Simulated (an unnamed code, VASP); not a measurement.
YMg2CdSe in VASP and in the unnamed code

File INCAR:

```
SYSTEM = YMg2CdSe
ALGO = Normal ; EDIFF = 1E-6
EDIFFG = -0.08 ; ENCUT = 600
GGA = PE ; IBRION = 2
ISIF = 3 ; ISMEAR = 0
LASPH = .TRUE. ; LCHARG = .FALSE.
LREAL = .FALSE. ; LWAVE = .FALSE.
NELM = 60 ; NSW = 36
PREC = Accurate ; SIGMA = 0.2
```

KPOINTS

```
k-points
0
G
  4 4 4
  0 0 0
```

Contents of POSCAR:

```
YMg2CdSe
1.0
   -3.3958103900      3.3958103900      4.9361210700
    3.3958103900     -3.3958103900      4.9361210700
    3.3958103900      3.3958103900     -4.9361210700
Y Mg Cd Se
2 4 2 2
Direct
    0.7500000000      0.2500000000      0.5000000000
    0.2500000000      0.7500000000      0.5000000000
    0.7446070200      0.2446070200      0.9892140400
    0.2553929800      0.7553929800      0.0107859600
    0.7553929800      0.7446070200      0.5000000000
    0.2446070200      0.2553929800      0.5000000000
    0.5000000000      0.0000000000      0.5000000000
    0.0000000000      0.5000000000      0.5000000000
    0.0000000000      0.0000000000      0.0000000000
    0.5000000000      0.5000000000      0.0000000000
```

Input for the unnamed code:

```yaml
crystal:
  lattice:
    - [-3.39581039, 3.39581039, 4.93612107]
    - [3.39581039, -3.39581039, 4.93612107]
    - [3.39581039, 3.39581039, -4.93612107]
  atoms:
    - { symbol: "Y", position: [0.75, 0.25, 0.5] }
    - { symbol: "Y", position: [0.25, 0.75, 0.5] }
    - { symbol: Mg, position: [0.74460702, 0.24460702, 0.98921404] }
    - { symbol: Mg, position: [0.25539298, 0.75539298, 0.01078596] }
    - { symbol: Mg, position: [0.75539298, 0.74460702, 0.5] }
    - { symbol: Mg, position: [0.24460702, 0.25539298, 0.5] }
    - { symbol: Cd, position: [0.5, 0.0, 0.5] }
    - { symbol: Cd, position: [0.0, 0.5, 0.5] }
    - { symbol: Se, position: [0.0, 0.0, 0.0] }
    - { symbol: Se, position: [0.5, 0.5, 0.0] }
basis:
  ecutwfc: 420
kpoints:
  mp_grid: { grid: [4, 4, 4] }
hamiltonian:
  xc: pbe
scf:
  occupations: { method: gaussian, width: 0.2 }
  lower_state_search: "off"
output:
  forces: true
  stress: true
  eigenvalues: true
relax:
  adjacent_minimum: "off"
  f_tol: 0.08
  max_steps: 16
  cell: { stress_tol: 0.8 }
```

Alike in both runs: task relaxation of cell and atoms; functional PBE; k mesh 4 × 4 × 4; occupations gaussian, width 0.2 eV; no spin polarisation.

```csv
,VASP,unnamed code
version,VASP 6.6.1,unnamed code
potentials or method,"VASP PAW PBE potentials, release 64 (Y_sv, Mg, Cd, Se)","scalar-relativistic, plane waves, PAW"
plane-wave cutoff (eV),600,420
valence electrons in the cell,66,134
```

|  | VASP | unnamed code | unnamed code less VASP |
| --- | --- | --- | --- |
| gap on the k mesh at the Fermi level, each at its own relaxed structure (eV) | none | none | - |
| relaxed volume (Å³/atom) | 34.95 | 34.91 | -0.034 |
| relaxed length of the cell vector where the two differ most in proportion (Å) | 7.970 | 7.962 | -0.0077 |

A gap of «none» marks a metal or a gap that the smearing closes. VASP's potentials hold 66 valence electrons a cell and the unnamed code's 134, so a difference there can come from the potentials and not from the codes.

Noted on VASP's run: the volume moved by over 15 %.

How long it took:

|  | VASP | unnamed code |
| --- | --- | --- |
| wall time | not given | 167 s |
| run on | 1 core | 1 thread |
| processor | AMD EPYC 9R45 (Zen 5) | Arm Neoverse V2 |
| launch command | `mpirun -np 1 vasp_std > vasp.out` | `dft run input.yaml --threads 1 --pin off --max-ram 2560MiB --backend cpu --events-out ev --progress --plain --runs-dir out` |

Each time is that of a single run on a host shared with other jobs, which can slow it. The unnamed code's time covers its whole relaxation, of 8 steps. The unnamed code was a development build. These times show the scale of the cost.
